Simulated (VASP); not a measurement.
A run of VASP 6.6.1 is set up as follows.

File INCAR:

```
PREC     = Accurate       # precision mode
ENCUT    = 600            # plane-wave cutoff, eV
EDIFF    = 1E-6           # SCF threshold, eV
ISMEAR   = 0              # smearing method
SIGMA    = 0.1            # smearing width, eV
LREAL    = F              # projectors in reciprocal space
LASPH    = T              # aspherical terms in the spheres
NELM     = 80             # most SCF steps
ALGO     = Normal         # electronic algorithm
ISIF     = 3              # what is computed and relaxed
LWAVE    = F              # write WAVECAR
LCHARG   = F              # write CHGCAR
GGA      = PE             # functional
IBRION   = 2              # ionic algorithm
NSW      = 100            # ionic steps
EDIFFG   = -0.01          # ionic threshold
```

KPOINTS

```
Automatic mesh
0
Gamma
  12 12 10
```

POSCAR

```
HfF5
1.0
    4.0553938813      0.0000000000      0.0000000000
   -2.0276969406      3.5120741236      0.0000000000
    0.0000000000      0.0000000000      4.3380009375
Hf F
1 5
Direct
    0.0000000000      0.0000000000      0.0000000000
    0.3333333333      0.6666666667      0.0000000000
    0.6666666667      0.3333333333      0.0000000000
    0.5000000000      0.0000000000      0.5000000000
    0.5000000000      0.5000000000      0.5000000000
    0.0000000000      0.5000000000      0.5000000000
```

Potentials or basis: VASP PAW PBE potentials, release 64 (Hf_pv, F).

Command:

```sh
$ cat potpaw_PBE.64/Hf_pv/POTCAR potpaw_PBE.64/F/POTCAR > POTCAR
$ mpirun -np 1 vasp_std > vasp.out
```

**Question.** Predict the band gap on the k mesh.

**Answer.** Zero (an odd number of electrons rules out a gap without spin polarisation).

**Question.** Estimate the space group after relaxing (to 0.1 Å).

**Answer.** P6/mmm (No. 191).

**Question.** What does it give for the relaxed volume?

**Answer.** 10.20 Å³/atom.

**Question.** What does it give for the relaxed cell?

**Answer.** a = 4.038 Å, b = 4.038 Å, c = 4.334 Å, α = 90.00°, β = 90.00°, γ = 120.00°.

Final structure:
```
Hf F
1.0
     4.03816    0.00000    0.00000
    -2.01908    3.49715    0.00000
     0.00000    0.00000    4.33352
Hf F
1 5
Direct
  0.00000 0.00000 0.00000
  0.33333 0.66667 0.00000
  0.66667 0.33333 0.00000
  0.50000 0.00000 0.50000
  0.50000 0.50000 0.50000
  0.00000 0.50000 0.50000
```

Caveat: spin-orbit coupling is left out, which moves the levels of the heavy elements; an odd number of electrons without spin polarisation forces a metal; a magnetic or distorted state may lie lower.

The PBE cell relaxation behind this (6 atoms in its input) took 3.8 min (wall time) on one MPI rank of Intel Xeon 6975P-C (Granite Rapids). The host was shared, so the time is rough.
